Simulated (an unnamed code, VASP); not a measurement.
## TiO2: VASP beside the unnamed code

File INCAR:

```
SYSTEM = TiO2
ALGO = Normal
EDIFF = 1E-7
ENCUT = 520
GGA = PE
ISIF = 2
ISMEAR = 0
LASPH = .True.
LCHARG = .True.
LELF = .True.
LREAL = .False.
LVHAR = .True.
LWAVE = .False.
NBANDS = 60
NELM = 80
PREC = Accurate
SIGMA = 0.1
```

Contents of KPOINTS:

```
k-points
0
Gamma
  4 4 2
  0 0 0
```

The input POSCAR:

```
TiO2
1.0
    0.0000000000      3.7996107659      0.0000000000
   -1.8998053829     -1.8998053829      4.8479185338
    7.5992215318      0.0000000000      0.0000000000
Ti O
4 8
Direct
    0.0000000000      0.0000000000      0.0000000000
    0.0000000000      0.0000000000      0.5000000000
    0.7500000000      0.5000000000      0.1250000000
    0.7500000000      0.5000000000      0.6250000000
    0.2065089473      0.4130178946      0.1032544736
    0.2065089473      0.4130178946      0.6032544736
    0.9565089473      0.9130178946      0.2282544736
    0.9565089473      0.9130178946      0.7282544736
    0.5434910527      0.0869821054      0.0217455264
    0.5434910527      0.0869821054      0.5217455264
    0.7934910527      0.5869821054      0.3967455264
    0.7934910527      0.5869821054      0.8967455264
```

Input for the unnamed code:

```yaml
crystal:
  lattice:
    - [0.0, 3.7996107659, 0.0]
    - [-1.8998053829, -1.8998053829, 4.8479185338]
    - [7.5992215318, 0.0, 0.0]
  atoms:
    - { symbol: Ti, position: [0.0, 0.0, 0.0] }
    - { symbol: Ti, position: [0.0, 0.0, 0.5] }
    - { symbol: Ti, position: [0.75, 0.5, 0.125] }
    - { symbol: Ti, position: [0.75, 0.5, 0.625] }
    - { symbol: O, position: [0.2065089473, 0.4130178946, 0.1032544736] }
    - { symbol: O, position: [0.2065089473, 0.4130178946, 0.6032544736] }
    - { symbol: O, position: [0.9565089473, 0.9130178946, 0.2282544736] }
    - { symbol: O, position: [0.9565089473, 0.9130178946, 0.7282544736] }
    - { symbol: O, position: [0.5434910527, 0.0869821054, 0.0217455264] }
    - { symbol: O, position: [0.5434910527, 0.0869821054, 0.5217455264] }
    - { symbol: O, position: [0.7934910527, 0.5869821054, 0.3967455264] }
    - { symbol: O, position: [0.7934910527, 0.5869821054, 0.8967455264] }
basis:
  ecutwfc: 420
kpoints:
  mp_grid: { grid: [4, 4, 2] }
hamiltonian:
  xc: pbe
scf:
  occupations: { method: gaussian, width: 0.1 }
  lower_state_search: "off"
output:
  forces: true
  stress: true
  eigenvalues: true
```

Alike in both runs: task single point; functional PBE; k mesh 4 × 4 × 2; occupations gaussian, width 0.1 eV; no spin polarisation.

```csv
,VASP,unnamed code
version,VASP 6.6.1,unnamed code
potentials or method,"VASP PAW PBE potentials, release 64 (Ti_sv, O)","scalar-relativistic, plane waves, PAW"
plane-wave cutoff (eV),520,420
valence electrons in the cell,96,96
```

```csv
,VASP,unnamed code,unnamed code less VASP
gap on the k mesh at the Fermi level (eV),2.15,2.17,+0.023
least direct gap on the mesh (eV),2.41,2.43,+0.021
pressure (GPa),0.7,0.0,-0.66
"traceless stress, the component that is largest in VASP (GPa)",0.08,0.04,-0.037
rms of the force components (eV/Å),0.011,0.003,-0.0088
```

Atom by atom the forces differ by 0.009 eV/Å (rms over components).

The k mesh is coarse, so the values compare programs but aren't converged.

How long it took:

|  | VASP | unnamed code |
| --- | --- | --- |
| wall time | not given | 11 s |
| run on | 1 core | 1 thread |
| processor | Intel Xeon Platinum 8488C (Sapphire Rapids) | Intel Xeon Platinum 8259CL (Skylake/Cascade Lake) |
| launch command | `mpirun -np 1 vasp_std > vasp.out` | `dft run input.yaml --threads 1 --pin off --max-ram 2560MiB --backend cpu --events-out ev --progress --plain --runs-dir out` |

Each run was timed once on a shared host, so it is rough. A run may also have computed things that aren't shown. The unnamed code was a development build.
